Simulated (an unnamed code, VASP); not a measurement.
SnS: VASP beside the unnamed code

```xyz
8
Lattice="11.3200 0.0000 0.0000 0.0000 4.0500 0.0000 0.0000 0.0000 4.2420" Properties=species:S:1:pos:R:3 pbc="T T T"
Sn    1.3624    1.0125    0.4580
Sn    4.2976    3.0375    2.5790
Sn    7.0224    1.0125    1.6630
Sn    9.9576    3.0375    3.7840
S     9.6409    1.0125    2.0232
S     7.3391    3.0375    4.1442
S     3.9809    1.0125    0.0978
S     1.6791    3.0375    2.2188
```

Alike in both runs: functional PBE; k mesh 4 × 11 × 10; occupations fermi-dirac, width 0.02 eV; no spin polarisation.

The unnamed code relaxed the structure, and its values are those at the end. VASP's run is a single point on that final structure, the one shown.

```csv
,VASP,unnamed code
version,VASP 6.6.1,unnamed code
potentials or method,"VASP PAW PBE potentials, release 64 (Sn_d, S)","plane-wave PAW, scalar-relativistic"
plane-wave cutoff (eV),500,420
valence electrons in the cell,80,80
```

|  | VASP | unnamed code | unnamed code less VASP |
| --- | --- | --- | --- |
| gap on the k mesh at the Fermi level (eV) | 0.85 | 0.86 | +0.007 |
| pressure (GPa) | 1.3 | 1.3 | +0.05 |
| rms of the force components (eV/Å) | 0.005 | 0.007 | +0.0018 |

With one functional, cell and mesh, what is left measures potentials, basis and numerics. The unnamed code's warnings: stress scf threshold loose.

Cost of the runs:

|  | VASP | unnamed code |
| --- | --- | --- |
| wall time | not given | 132 s |
| run on | 1 core | 1 thread |
| processor | virtual AMD Turin | Intel Xeon Platinum 8488C (Sapphire Rapids) |
| launch command | `mpirun -np 1 vasp_std > vasp.out` | `dft run input.yaml --threads 1 --pin off --max-ram 3072MiB --backend cpu --events-out ev --progress --plain --runs-dir out` |

Each run was timed once on a host shared with other jobs, which can slow it. The unnamed code's time covers its whole relaxation, of 4 steps. The unnamed code was a development build.
